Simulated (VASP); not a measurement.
# CaF2 (Fm-3m) in VASP: notebook, part 2 of 2

VASP 6.6.1.

### 6 Single point, PBE+D4

This run uses another cell than the first one, of 13.31 Å³/atom.

INCAR reads:

```
SYSTEM = CaF2
  PREC = Accurate
  ENCUT = 600
  EDIFF = 1E-6
  ISMEAR = -1
  SIGMA = 0.05
  LREAL = .False.
  LASPH = .True.
  NELM = 120
  ALGO = Normal
  ISIF = 2
  LWAVE = .False.
  LCHARG = .False.
  GGA = PE
  IVDW = 13
  NBANDS = 19
  GGA_COMPAT = .False.
```

KPOINTS reads:

```
Automatic mesh
0
Gamma
  8 8 8
  0 0 0
```

POSCAR reads:

```
CaF2
1.0
    0.0000000000      2.7126705887      2.7126705887
    2.7126705887      0.0000000000      2.7126705887
    2.7126705887      2.7126705887      0.0000000000
Ca F
1 2
Direct
    0.0000000000      0.0000000000      0.0000000000
    0.7500000000      0.7500000000      0.7500000000
    0.2500000000      0.2500000000      0.2500000000
```

Potentials or basis: VASP PAW PBE potentials, release 64 (Ca_sv, F).

On the command line:

```
$ cat potpaw_PBE.64/Ca_sv/POTCAR potpaw_PBE.64/F/POTCAR > POTCAR
$ mpirun -np 1 vasp_std > vasp.out
```

OUTCAR:

```text
SYSTEM = CaF2
   PREC = Accurate
   ENCUT = 600
   EDIFF = 1E-6
   ISMEAR = -1
   LREAL = .False.
   LASPH = .True.
   NELM = 120
   ISIF = 2
   GGA = PE
   IVDW = 13

 ion  position               nearest neighbor table
   1  0.000  0.000  0.000-   2 2.35   2 2.35   2 2.35   2 2.35   3 2.35   3 2.35   3 2.35   3 2.35

   2  0.750  0.750  0.750-   1 2.35   1 2.35   1 2.35   1 2.35
   3  0.250  0.250  0.250-   1 2.35   1 2.35   1 2.35   1 2.35

  LATTYP: Found a face centered cubic cell.
 ALAT       =     5.4253411774

  Lattice vectors:

 A1 = (   0.0000000000,   2.7126705887,   2.7126705887)
 A2 = (   2.7126705887,   0.0000000000,   2.7126705887)
 A3 = (   2.7126705887,   2.7126705887,   0.0000000000)

Analysis of symmetry for initial positions (statically):
=====================================================================
 Subroutine PRICEL returns:
 Original cell was already a primitive cell.

 Routine SETGRP: Setting up the symmetry group for a
 face centered cubic supercell.

 Subroutine GETGRP returns: Found 48 space group operations
 (whereof 48 operations were pure point group operations)
 out of a pool of 48 trial point group operations.

The static configuration has the point symmetry O_h .

Analysis of symmetry for dynamics (positions and initial velocities):
=====================================================================
 Subroutine PRICEL returns:
 Original cell was already a primitive cell.

 Routine SETGRP: Setting up the symmetry group for a
 face centered cubic supercell.

 Subroutine GETGRP returns: Found 48 space group operations
 (whereof 48 operations were pure point group operations)
 out of a pool of 48 trial point group operations.

The dynamic configuration has the point symmetry O_h .

 Subroutine INISYM returns: Found 48 space group operations
 (whereof 48 operations are pure point group operations),
[... 114 lines left out ...]
   EFERMI_NEDOS =   21; number of points for ismear=-14 and -15
   IALGO  =     38    algorithm
   IMIX   =      4    mixing-type and parameters
     AMIX     =   0.40;   BMIX     =  1.00
     AMIX_MAG =   1.60;   BMIX_MAG =  1.00
  volume/ion in A,a.u.               =      13.31        89.80
  Fermi-wavevector in a.u.,A,eV,Ry     =   1.381672  2.610981 25.973748  1.909017
  Thomas-Fermi vector in A             =   2.506434
   LORBIT       =      0    0 simple, 1 ext, 2 COOP (PROOUT), +10 PAW based schemes
   GGA     = PE    functional components
   LHFCALC =     F    Hartree Fock is set to
   AEXX    =    0.0000 exact exchange contribution
   IVDW    =    13    specifies the selected vdW correction
   LEPSILON=     F    determine dielectric tensor
   LRPA    =     F    only Hartree local field effects (RPA)
 non-spin polarized calculation
  energy-cutoff  :      600.00
  volume of cell :       39.92
 maximum number of plane-waves:      1363
   NGX = 15   NGY = 15   NGZ = 15

 number of electron      23.9999987 magnetization

 Free energy of the ion-electron system (eV)
  ---------------------------------------------------
  ext. energy  EPLUGINS =         0.00000000
  ---------------------------------------------------
  free energy    TOTEN  =       -17.31439412 eV

  energy without entropy =      -17.31439412  energy(sigma->0) =      -17.31439412

 E-fermi :   0.2389     XC(G=0):  -9.7321

 val. band max:       -0.8620430282   @ k =   0.5000   0.5000   0.0000
 cond. band min:       6.5385504102   @ k =   0.0000   0.0000   0.0000
 fundamental gap:      7.4005934384
 Fermi energy:         0.2388539357

 k-point     1 :       0.0000    0.0000    0.0000
  band No.  band energies     occupation
      1     -36.7893      2.00000
      2     -20.8473      2.00000
      3     -20.0444      2.00000
      4     -17.7284      2.00000
      5     -17.7284      2.00000
      6     -17.7284      2.00000
[... 505 lines left out ...]
      6     -17.3050      2.00000
[... 11 lines left out ...]
     18      11.8014      0.00000
     19      13.5785      0.00000

 [... further k-points ...]

------------------------ aborting loop because EDIFF is reached ----------------------------------------

  DFT-D4 for vdW energy calculation

  Edisp (eV):   -0.31329

  FORCE on cell =-STRESS in cart. coord.  units (eV):
  Direction    XX          YY          ZZ          XY          YZ          ZX
  --------------------------------------------------------------------------------------
  -------------------------------------------------------------------------------------
  Total       0.74465     0.74465     0.74465     0.00000     0.00000    -0.00000
  in kB      29.88421    29.88421    29.88421     0.00000     0.00000    -0.00000
  external pressure =       29.88 kB  Pullay stress =        0.00 kB

 VOLUME and BASIS-vectors are now :
 -----------------------------------------------------------------------------
  energy-cutoff  :      600.00
  volume of cell :       39.92
      direct lattice vectors                 reciprocal lattice vectors
     0.000000000  2.712670589  2.712670589    -0.184320205  0.184320205  0.184320205
     2.712670589  0.000000000  2.712670589     0.184320205 -0.184320205  0.184320205
     2.712670589  2.712670589  0.000000000     0.184320205  0.184320205 -0.184320205

 POSITION                                       TOTAL-FORCE (eV/Angst)
 -----------------------------------------------------------------------------------
      0.00000      0.00000      0.00000         0.000000     -0.000000     -0.000000
      4.06901      4.06901      4.06901         0.000000      0.000000      0.000000
      1.35634      1.35634      1.35634        -0.000000     -0.000000     -0.000000
 -----------------------------------------------------------------------------------
    total drift:                                0.000000     -0.000000      0.000000

  FREE ENERGIE OF THE ION-ELECTRON SYSTEM (eV)
  ---------------------------------------------------
  free  energy   TOTEN  =       -17.6276845427 eV

  energy  without entropy=      -17.6276845427  energy(sigma->0) =      -17.62768454
```

OSZICAR:

```text
N       E                     dE             d eps       ncg     rms          rms(c)
DAV:   1     0.232150584295E+03    0.23215E+03   -0.14567E+04  1102   0.143E+03
DAV:   2    -0.674330090918E+01   -0.23889E+03   -0.23072E+03  1331   0.371E+02
DAV:   3    -0.182351182242E+02   -0.11492E+02   -0.11438E+02  1243   0.857E+01
DAV:   4    -0.186090970728E+02   -0.37398E+00   -0.37315E+00  1677   0.124E+01
DAV:   5    -0.186121675220E+02   -0.30704E-02   -0.30702E-02  1263   0.125E+00    0.799E+00
DAV:   6    -0.172926665584E+02    0.13195E+01   -0.54267E+00  1186   0.161E+01    0.298E+00
DAV:   7    -0.172922502858E+02    0.41627E-03   -0.13037E-01  1289   0.346E+00    0.172E+00
DAV:   8    -0.173115215121E+02   -0.19271E-01   -0.41499E-02  1203   0.221E+00    0.236E-01
DAV:   9    -0.173135859916E+02   -0.20645E-02   -0.81019E-03  1298   0.689E-01    0.134E-01
DAV:  10    -0.173143779329E+02   -0.79194E-03   -0.19072E-03  1172   0.347E-01    0.249E-02
DAV:  11    -0.173143945027E+02   -0.16570E-04   -0.16516E-04  1282   0.103E-01    0.161E-02
DAV:  12    -0.173143939011E+02    0.60161E-06   -0.21132E-05  1342   0.472E-02    0.262E-03
DAV:  13    -0.173143941168E+02   -0.21569E-06   -0.41937E-06  1215   0.175E-02
   1 F= -.17627685E+02 E0= -.17627685E+02  d E =-.210294E-10
```

Wall time 37 s (1 thread of Intel Xeon 8259CL, shared host); peak memory 0.19 GiB.

What came out:

```
Free energy                : -17.6277 eV
Pressure                   : 3.0 GPa
Band gap on the k mesh     : 7.40 eV (least direct gap 7.66 eV)
Dispersion energy per atom : -0.104 eV
```

A k mesh can miss the band edges. PBE gaps usually lie below the measured ones, often by a third to a half.

### 7 The runs side by side

| level | cell | gap on the mesh (eV) | pressure (GPa) |
| --- | --- | --- | --- |
| BLYP | a = 3.783 Å, angles 60.0°, 3 atoms | 7.79 | 11.0 |
| BLYP | a = 3.810 Å, angles 60.0°, 3 atoms | 7.65 | 8.5 |
| SVWN5 | a = 3.783 Å, angles 60.0°, 3 atoms | 7.28 | -1.1 |
| SVWN5 | a = 3.810 Å, angles 60.0°, 3 atoms | 7.15 | -3.0 |
| PBE+D4 | a = 3.836 Å, angles 60.0°, 3 atoms | 7.40 | 3.0 |

Alike in all rows: task single point; potentials or basis VASP PAW PBE potentials, release 64 (Ca_sv, F); no spin polarisation; k mesh 8 × 8 × 8; cutoff (eV) 600; smearing fermi-dirac 0.05 eV.

Caveats: the PAW data sets were made with another functional, which shifts forces and pressure a little (at least some runs); the cell stands under pressure (at least some runs); the cell stands under tension (at least some runs).

Absolute energies hang on the potentials; compare differences alone.
